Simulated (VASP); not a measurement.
Here is a VASP 6.6.1 calculation.

File INCAR:

```
SYSTEM = Ge
PREC     = Accurate       ! precision mode
ENCUT    = 600            ! plane-wave cutoff, eV
EDIFF    = 1E-6           ! SCF threshold, eV
ISMEAR   = 0              ! smearing method
SIGMA    = 0.1            ! smearing width, eV
LREAL    = .FALSE.        ! projectors in reciprocal space
LASPH    = .TRUE.         ! aspherical terms in the spheres
NELM     = 80             ! most SCF steps
ALGO     = Normal         ! electronic algorithm
ISIF     = 3              ! what is computed and relaxed
LWAVE    = .FALSE.        ! write WAVECAR
LCHARG   = .FALSE.        ! write CHGCAR
GGA      = PE             ! functional
IBRION   = 2              ! ionic algorithm
NSW      = 90             ! ionic steps
EDIFFG   = -0.04          ! ionic threshold
```

File KPOINTS:

```
regular mesh
0
G
  6 6 2
  0 0 0
```

The input POSCAR:

```
Ge
1.0
    3.4710931051      0.0000000000      0.0000000000
   -1.7355465525      3.0060548079      0.0000000000
    0.0000000000      0.0000000000      9.5419973824
Ge
4
Direct
    0.0000000000      0.0000000000      0.0000000000
    0.0000000000      0.0000000000      0.5000000000
    0.3333333333      0.6666666667      0.0050000000
    0.6666666667      0.3333333333      0.5050000000
```

Potentials or basis: VASP PAW PBE potentials, release 64 (Ge_d).

Command:

```sh
$ cat potpaw_PBE.64/Ge_d/POTCAR > POTCAR
$ mpirun -np 1 vasp_std > vasp.out
```

Question: Estimate the space group after relaxing (to 0.1 Å).

Answer: P6_3/mmc (No. 194).

Question: Predict the relaxed cell.

Answer: a = 3.867 Å, b = 3.867 Å, c = 6.313 Å, α = 90.00°, β = 90.00°, γ = 120.00°.

The path:
```tsv
step	energy change (eV)	largest force (eV/Å)	pressure (GPa)	volume (Å³)
1	0.0000	0.4257	50.83	99.56
2	-1.3830	0.0253	-8.05	245.76
3	-6.1336	0.1738	-3.83	152.93
4	-6.3115	0.1641	-2.59	147.00
5	-6.3961	0.1485	1.05	137.08
6	-6.4078	0.1506	-0.18	139.94
7	-6.4078	0.1511	0.09	139.07
8	-6.4122	0.1790	0.10	138.75
9	-6.4296	0.2605	0.17	137.79
10	-6.4800	0.3973	0.26	135.89
11	-6.6200	0.5213	0.47	132.08
12	-6.8769	0.2883	-0.74	124.51
13	-7.0028	0.4474	-4.73	109.47
14	-7.0039	0.4487	-4.68	109.37
15	-7.0074	0.4580	-4.79	109.08
16	-7.0142	0.4742	-4.84	108.49
17	-7.0276	0.5042	-5.00	107.31
18	-7.0550	0.5093	-5.26	104.96
19	-7.1541	0.3231	-5.98	100.33
20	-7.6680	0.2008	-5.09	91.29
21	-6.8902	0.6044	12.53	74.07
22	-7.8002	0.1790	-2.74	86.82
23	-7.8170	0.0839	-1.25	84.38
24	-7.8187	0.1047	-1.54	84.86
25	-7.8332	0.0707	-1.12	83.75
26	-7.8411	0.0120	0.10	82.13
27	-7.8616	0.0024	0.15	81.92
28	-7.8995	0.0368	0.25	81.29
29	-7.9034	0.0581	0.35	80.98
30	-7.9034	0.0546	0.33	81.01
31	-7.9040	0.0480	0.22	81.20
32	-7.9044	0.0312	-0.24	81.76
```

Caveat: the volume moved by over 15 % at a fixed basis, so the end points are rough.

Timing: a run of the PBE cell relaxation behind this (4 atoms in its input) took 20 min on one MPI rank of Intel Xeon Platinum 8124M (Skylake/Cascade Lake). The host was shared with other jobs.
